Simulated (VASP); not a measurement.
Input of a VASP 6.6.1 run:

INCAR

```
SYSTEM = Bi2Se3
  PREC = Accurate
  ENCUT = 400
  EDIFF = 1E-6
  ISMEAR = -1
  SIGMA = 0.05
  LREAL = .FALSE.
  LASPH = .TRUE.
  NELM = 120
  ALGO = Normal
  ISIF = 2
  LWAVE = .FALSE.
  LCHARG = .TRUE.
  GGA = PE
  LELF = .TRUE.
  LVHAR = .TRUE.
  NBANDS = 112
  ISYM = 0
  GGA_COMPAT = .FALSE.
```

Contents of KPOINTS:

```
Automatic mesh
0
Gamma
  1 1 1
  0.25 0.25 0.25
```

The input POSCAR:

```
Bi2Se3
1.0
    9.1762160000      0.3902480000     -0.1859800000
    0.3902480000      8.8502800000     -0.1649730000
   -0.1859800000     -0.1649730000      8.4500800000
Bi Se
8 12
Direct
    0.1886134719      0.9611676721      0.9777057789
    0.2462258081      0.2639621287      0.2206414259
    0.9296119320      0.1581073507      0.4469672087
    0.8698156760      0.5139383853      0.3745184988
    0.6980846329      0.7468777737      0.7526719803
    0.4004906359      0.5936673029      0.0654320816
    0.6754313556      0.2662810718      0.1609886428
    0.3725720803      0.1701892675      0.6735719176
    0.3890703694      0.7667944875      0.7461757397
    0.5739691211      0.5970676450      0.3871066094
    0.6410864516      0.0501329478      0.8476558614
    0.6117494465      0.2165972306      0.4769152312
    0.0168547342      0.3500329920      0.0412644184
    0.2802311777      0.4431227079      0.4843562045
    0.6536700501      0.5066501660      0.9321904827
    0.9660111432      0.8159790285      0.9859237144
    0.1075720291      0.8808820583      0.5937070420
    0.2759312610      0.9550560234      0.4044228165
    0.6119039722      0.9677111768      0.1143046121
    0.8822135834      0.4007022016      0.6675805586
```

Potentials or basis: VASP PAW PBE potentials, release 64 (Bi_d, Se).

Run with:

```console
$ cat potpaw_PBE.64/Bi_d/POTCAR potpaw_PBE.64/Se/POTCAR > POTCAR
$ mpirun -np 1 vasp_std > vasp.out
```

**Question.** Predict the largest force.

**Answer.** 1.203 eV/Å.

**Question.** What does it give for the pressure?

**Answer.** -0.1 GPa.

Forces on the atoms (eV/Å):
```
Bi   0.726  0.180 -0.615
Bi   0.752  0.192  0.004
Bi  -0.554 -0.161  0.909
Bi   0.400  0.837 -0.390
Bi   0.014 -0.054 -0.543
Bi   0.120  0.194  0.428
Bi  -0.052  0.328  0.348
Bi   0.040 -0.253 -1.175
Se  -0.193 -0.312  0.716
Se   0.008  0.035 -0.502
Se   0.170  0.597 -0.053
Se  -0.121 -0.481  0.739
Se  -0.231 -0.117 -0.215
Se  -0.620 -0.236  0.238
Se   0.037 -0.183 -0.251
Se  -0.317 -0.516  0.024
Se  -0.429  0.624 -0.317
Se  -0.219  0.177  0.623
Se  -0.235 -0.382  0.172
Se   0.702 -0.470 -0.140
```

Caveat: the k points lie up to 0.74 Å⁻¹ apart; the atoms stand as in a frame of molecular dynamics.

Run time: the PBE single point behind this (20 atoms in its input) took 3.8 min on one MPI rank of Intel Xeon 8259CL. The host was shared, so the time is rough.
